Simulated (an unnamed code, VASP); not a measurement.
TiTe in VASP and in the unnamed code

```
Ti Te
1.0
     3.63109    0.00000    0.00000
     0.00000    3.63109    0.00000
     0.00000    0.00000    3.63109
Ti Te
1 1
Direct
  0.00000 0.00000 0.00000
  0.50000 0.50000 0.50000
```

Alike in both runs: functional PBEsol-based screened hybrid with a share of 0.25 of exact exchange and HFSCREEN = 0.207; k mesh 4 × 4 × 4; occupations fermi-dirac, width 0.05 eV; no spin polarisation.

|  | VASP | unnamed code |
| --- | --- | --- |
| version | VASP 6.6.1 | unnamed code |
| potentials or method | VASP PAW PBE potentials, release 64 (Ti_sv, Te) | unnamed-code PAW |
| plane-wave cutoff (eV) | 400 | 420 |
| valence electrons in the cell | 18 | 28 |
| task | single point | band structure |

|  | VASP | unnamed code | unnamed code less VASP |
| --- | --- | --- | --- |
| gap on the k mesh at the Fermi level (eV) | none | none | - |
| pressure (GPa) | -15.9 | -15.6 | +0.25 |

VASP's potentials were made for PBE, not for PBEsol-based screened hybrid. A gap of «none» marks a metal or a gap that the smearing closes. VASP's potentials hold 18 valence electrons a cell and the unnamed code's 28, so a difference there can come from the potentials and not from the codes.

The k mesh is coarse, so the values compare programs but aren't converged. Neither program's run includes spin-orbit coupling.

Time and hardware:

|  | VASP | unnamed code |
| --- | --- | --- |
| wall time | not given | 72 s |
| run on | 1 core | 2 threads |
| processor | Intel Xeon 8259CL | Arm Neoverse V1 |
| launch command | `mpirun -np 1 vasp_std > vasp.out` | `dft run input.yaml --threads 2 --pin off --max-ram 5632MiB --backend cpu --events-out ev --progress --plain --runs-dir out` |

Each time is that of a single run on a host shared with other jobs, which can slow it. A time includes anything else that the run computed. The unnamed code was a development build. These times show the scale of the cost.
